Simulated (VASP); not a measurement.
# Ru (P6/mmm) in VASP: relaxation of cell and atoms with r2SCAN

Aim: the relaxation of cell and atoms of Ru with r2SCAN.

Program: VASP 6.6.1. These are calculated values, not measurements. Logs are shortened: lines on timing, memory, paths and dates and some standing lists are left out, and cuts for length are marked.

## 1. The cell of the first run

The structure is hexagonal, space group P6/mmm (No. 191). Conventional cell: a = 4.289 Å, b = 4.289 Å, c = 2.652 Å, α = 90.00°, β = 90.00°, γ = 120.00°. Ru (site symmetry 6/mmm) has 14 Ru at 2.65 to 2.81 Å within 3.5 Å. Ru (site symmetry -6m2) has 11 Ru at 2.48 to 2.81 Å within 3.3 Å.

This isn't the form of Ru at room conditions, which is hcp.

## 2. Relaxation of cell and atoms, r2SCAN

POSCAR reads:

```
Ru
1.0
    4.2893122714      0.0000000000      0.0000000000
   -2.1446561357      3.7146533918      0.0000000000
    0.0000000000      0.0000000000      2.6522274188
Ru
3
Direct
    0.0000000000      0.0000000000      0.0000000000
    0.3333333333      0.6666666667      0.5000000000
    0.6666666667      0.3333333333      0.5000000000
```

INCAR.step1 reads:

```
SYSTEM = Ru
ALGO = Normal ; EDIFF = 1E-4
ENCUT = 600 ; GGA = PE
ISMEAR = 0 ; KPAR = 4
LASPH = .TRUE. ; LCHARG = .FALSE.
LREAL = .FALSE. ; LWAVE = .TRUE.
NELM = 60 ; PREC = Accurate
SIGMA = 0.1
```

INCAR.step2 reads:

```
SYSTEM = Ru
ALGO = Normal ; EDIFF = 1E-6
EDIFFG = -0.01 ; ENCUT = 600
IBRION = 2 ; ISIF = 3
ISMEAR = 0 ; ISTART = 1
KPAR = 4 ; LASPH = .TRUE.
LCHARG = .FALSE. ; LMIXTAU = .TRUE.
LREAL = .FALSE. ; LWAVE = .FALSE.
METAGGA = R2SCAN ; NELM = 60
NSW = 80 ; PREC = Accurate
SIGMA = 0.1
```

KPOINTS reads:

```
k-points
0
G
  12 12 16
  0 0 0
```

Potentials or basis: VASP PAW PBE potentials, release 64 (Ru_pv).

The run is started by

```sh
$ cat potpaw_PBE.64/Ru_pv/POTCAR > POTCAR
$ cp INCAR.step1 INCAR
$ mpirun -np 4 vasp_std > vasp.out
$ cp INCAR.step2 INCAR
$ mpirun -np 4 vasp_std > vasp.out
```

OUTCAR:

```text
SYSTEM = Ru
   EDIFF = 1E-6
   EDIFFG = -0.01
   ENCUT = 600
   IBRION = 2
   ISIF = 3
   ISMEAR = 0
   ISTART = 1
   LASPH = .TRUE.
   LREAL = .FALSE.
   METAGGA = R2SCAN
   NELM = 60
   NSW = 80
   PREC = Accurate

 ion  position               nearest neighbor table
   1  0.000  0.000  0.000-   2 2.81   3 2.81   2 2.81   3 2.81   3 2.81   3 2.81   2 2.81   2 2.81
                             3 2.81   3 2.81   2 2.81   2 2.81
   2  0.333  0.667  0.500-   3 2.48   3 2.48   3 2.48   1 2.81   1 2.81   1 2.81   1 2.81   1 2.81
                             1 2.81
   3  0.667  0.333  0.500-   2 2.48   2 2.48   2 2.48   1 2.81   1 2.81   1 2.81   1 2.81   1 2.81
                             1 2.81

  LATTYP: Found a hexagonal cell.
 ALAT       =     4.2893122714
 C/A-ratio  =     0.6183339545

  Lattice vectors:

 A1 = (   4.2893122714,   0.0000000000,   0.0000000000)
 A2 = (  -2.1446561357,   3.7146533918,   0.0000000000)
 A3 = (   0.0000000000,   0.0000000000,   2.6522274188)

Analysis of symmetry for initial positions (statically):
=====================================================================
 Subroutine PRICEL returns:
 Original cell was already a primitive cell.

 Routine SETGRP: Setting up the symmetry group for a
 hexagonal supercell.

 Subroutine GETGRP returns: Found 24 space group operations
 (whereof 24 operations were pure point group operations)
 out of a pool of 24 trial point group operations.

The static configuration has the point symmetry D_6h.

Analysis of symmetry for dynamics (positions and initial velocities):
=====================================================================
 Subroutine PRICEL returns:
 Original cell was already a primitive cell.

 Routine SETGRP: Setting up the symmetry group for a
 hexagonal supercell.

 Subroutine GETGRP returns: Found 24 space group operations
 (whereof 24 operations were pure point group operations)
 out of a pool of 24 trial point group operations.

The dynamic configuration has the point symmetry D_6h.

 Subroutine INISYM returns: Found 24 space group operations
 (whereof 24 operations are pure point group operations),
 and found     1 'primitive' translations

----------------------------------------------------------------------------------------

                                     Primitive cell

  volume of cell :      42.2588

  direct lattice vectors                    reciprocal lattice vectors
[... 99 lines left out ...]
   PSTRESS=    0.0 pullay stress
   NELECT =      42.0000    total number of electrons
   NUPDOWN=      -1.0000    fix difference up-down
   EMIN   =  10.00;   EMAX   =-10.00  energy-range for DOS
   EFERMI =   0.00;   METHOD = LEGACY
   ISMEAR =     0;   SIGMA  =   0.10  broadening in eV -4-tet -1-fermi 0-gaus
   EFERMI_NEDOS =   21; number of points for ismear=-14 and -15
   IALGO  =     38    algorithm
   IMIX   =      4    mixing-type and parameters
     AMIX     =   0.40;   BMIX     =  1.00
     AMIX_MAG =   1.60;   BMIX_MAG =  1.00
  volume/ion in A,a.u.               =      14.09        95.06
  Fermi-wavevector in a.u.,A,eV,Ry     =   1.633750  3.087340 36.315856  2.669140
  Thomas-Fermi vector in A             =   2.725503
   LORBIT       =      0    0 simple, 1 ext, 2 COOP (PROOUT), +10 PAW based schemes
   METAGGA = R2SCAN    functional components
   LHFCALC =     F    Hartree Fock is set to
   AEXX    =    0.0000 exact exchange contribution
   IVDW    =     0    specifies the selected vdW correction
   LEPSILON=     F    determine dielectric tensor
   LRPA    =     F    only Hartree local field effects (RPA)
 conjugate gradient relaxation of ions
 non-spin polarized calculation
 Gauss-broadening in eV      SIGMA  =   0.10
  energy-cutoff  :      600.00
  volume of cell :       42.26
 maximum number of plane-waves:      1432
 NGX is ok and might be reduce to    36
   NGX = 17   NGY = 17   NGZ = 11

--------------------------------------- Ionic step        1  -------------------------------------------

 number of electron      42.0000009 magnetization

 Free energy of the ion-electron system (eV)
  ---------------------------------------------------
  ext. energy  EPLUGINS =         0.00000000
  ---------------------------------------------------
  free energy    TOTEN  =       -75.46638019 eV

  energy without entropy =      -75.44845370  energy(sigma->0) =      -75.45741694

------------------------ aborting loop because EDIFF is reached ----------------------------------------

  FORCE on cell =-STRESS in cart. coord.  units (eV):
  Direction    XX          YY          ZZ          XY          YZ          ZX
  --------------------------------------------------------------------------------------
  -------------------------------------------------------------------------------------
  Total       -1.9503328     -1.9503328      0.1200119      0.0000000      0.0000000      0.0000000
  in kB      -73.9439395    -73.9439395      4.5500694      0.0000000      0.0000000      0.0000000
  external PRESSURE =     -47.7792699 kB  Pullay stress =       0.0000000 kB
[... 172 lines left out ...]
--------------------------------------- Ionic step        6  -------------------------------------------

 number of electron      41.9999999 magnetization

 Free energy of the ion-electron system (eV)
  ---------------------------------------------------
  ext. energy  EPLUGINS =         0.00000000
  ---------------------------------------------------
  free energy    TOTEN  =       -75.48753700 eV

  energy without entropy =      -75.46926128  energy(sigma->0) =      -75.47839914

 E-fermi :  12.5197     XC(G=0): -15.2214

 val. band max:       12.5193664405   @ k =   0.4167   0.1667   0.4375
 cond. band min:      12.5220424330   @ k =   0.4167   0.1667   0.1875
 fundamental gap:      0.0026759925
 Fermi energy:        12.5196922830

 k-point     1 :       0.0000    0.0000    0.0000
  band No.  band energies     occupation
      1     -32.5440      2.00000
      2     -32.5440      2.00000
      3     -32.1041      2.00000
      4     -32.1041      2.00000
      5     -31.8064      2.00000
      6     -31.5325      2.00000
[... 661 lines left out ...]
     24      12.9997      0.00000
     25      13.8416      0.00000

 [... further k-points ...]

------------------------ aborting loop because EDIFF is reached ----------------------------------------

  FORCE on cell =-STRESS in cart. coord.  units (eV):
  Direction    XX          YY          ZZ          XY          YZ          ZX
  --------------------------------------------------------------------------------------
  -------------------------------------------------------------------------------------
  Total       -0.0075323     -0.0075323      0.0112060      0.0000000     -0.0000000      0.0000000
  in kB       -0.2897058     -0.2897058      0.4310019      0.0000000     -0.0000000      0.0000000
  external PRESSURE =      -0.0494699 kB  Pullay stress =       0.0000000 kB
[... 18 lines left out ...]
  FREE ENERGIE OF THE ION-ELECTRON SYSTEM (eV)
  ---------------------------------------------------
  free  energy   TOTEN  =       -75.4875369989 eV

  energy  without entropy=      -75.4692612810  energy(sigma->0) =      -75.47839914

 reached required accuracy - stopping structural energy minimisation
```

OUTCAR.step1:

```text
SYSTEM = Ru
   EDIFF = 1E-4
   ENCUT = 600
   GGA = PE
   ISMEAR = 0
   LASPH = .TRUE.
   LREAL = .FALSE.
   NELM = 60
[... 899 lines left out ...]
      0.00000      0.00000      0.00000         0.000000      0.000000     -0.000000
     -0.00000      2.47644      1.32611        -0.000000     -0.000000      0.000000
      2.14466      1.23822      1.32611         0.000000      0.000000     -0.000000
 -----------------------------------------------------------------------------------
    total drift:                                0.000000      0.000000     -0.000000

  FREE ENERGIE OF THE ION-ELECTRON SYSTEM (eV)
  ---------------------------------------------------
  free  energy   TOTEN  =       -26.9232132122 eV

  energy  without entropy=      -26.9042160315  energy(sigma->0) =      -26.91371462
```

OSZICAR.step1:

```text
N       E                     dE             d eps       ncg     rms          rms(c)
DAV:   1     0.516192210653E+03    0.51619E+03   -0.27965E+04  8550   0.204E+03
DAV:   2    -0.126370341906E+02   -0.52883E+03   -0.52307E+03  9317   0.582E+02
DAV:   3    -0.285319884634E+02   -0.15895E+02   -0.15403E+02 10097   0.993E+01
DAV:   4    -0.288280676872E+02   -0.29608E+00   -0.29327E+00  9557   0.119E+01
DAV:   5    -0.288330330790E+02   -0.49654E-02   -0.49606E-02  9803   0.158E+00    0.206E+01
DAV:   6    -0.271233243901E+02    0.17097E+01   -0.67748E+00  9115   0.216E+01    0.634E+00
DAV:   7    -0.277421807307E+02   -0.61886E+00   -0.77127E+00 10091   0.238E+01    0.834E+00
DAV:   8    -0.269301451787E+02    0.81204E+00   -0.43815E+00  9706   0.120E+01    0.123E+00
DAV:   9    -0.269230898356E+02    0.70553E-02   -0.39110E-02  8888   0.170E+00    0.124E-01
DAV:  10    -0.269231935737E+02   -0.10374E-03   -0.90969E-04 10424   0.238E-01    0.543E-02
DAV:  11    -0.269232132122E+02   -0.19638E-04   -0.24243E-05  4476   0.431E-02
   1 F= -.26923213E+02 E0= -.26913715E+02  d E =-.189972E-01
```

Wall time 30 min (4 MPI ranks of Oxide Virtual Turin-like, shared host); peak memory 0.29 GiB.

What came out:

| Item | Value |
| --- | --- |
| Free energy | -75.4875 eV |
| Relaxed volume | 13.89 Å³/atom |
| Relaxed cell | a = 4.245 Å, b = 4.245 Å, c = 2.670 Å, α = 90.00°, β = 90.00°, γ = 120.00° |
| Space group after relaxing (to 0.1 Å) | P6/mmm (No. 191) |
| Energy gained by relaxing | 7.1 meV/atom |
| Ionic steps | 6 |
| Pressure after relaxing | 0.0 GPa |
| Band gap on the k mesh | zero (bands 21 and 22 overlap by 2.61 eV) |

Step by step:
| step | energy change (eV) | largest force (eV/Å) | pressure (GPa) | volume (Å³) |
| --- | --- | --- | --- | --- |
| 1 | 0.0000 | 0.0000 | -4.78 | 42.26 |
| 2 | 0.0940 | 0.0000 | 17.66 | 39.73 |
| 3 | -0.0188 | 0.0000 | 0.98 | 41.51 |
| 4 | -0.0188 | 0.0000 | 1.08 | 41.49 |
| 5 | -0.0195 | 0.0000 | -0.96 | 41.80 |
| 6 | -0.0212 | 0.0000 | 0.00 | 41.66 |

Final structure:
```
CELL_PARAMETERS angstrom
4.24456 0.00000 0.00000
-2.12228 3.67589 0.00000
0.00000 0.00000 2.66985
ATOMIC_POSITIONS crystal
Ru 0.00000 0.00000 0.00000
Ru 0.33333 0.66667 0.50000
Ru 0.66667 0.33333 0.50000
```

Caveat: the PAW data sets were made with another functional, which shifts forces and pressure a little.
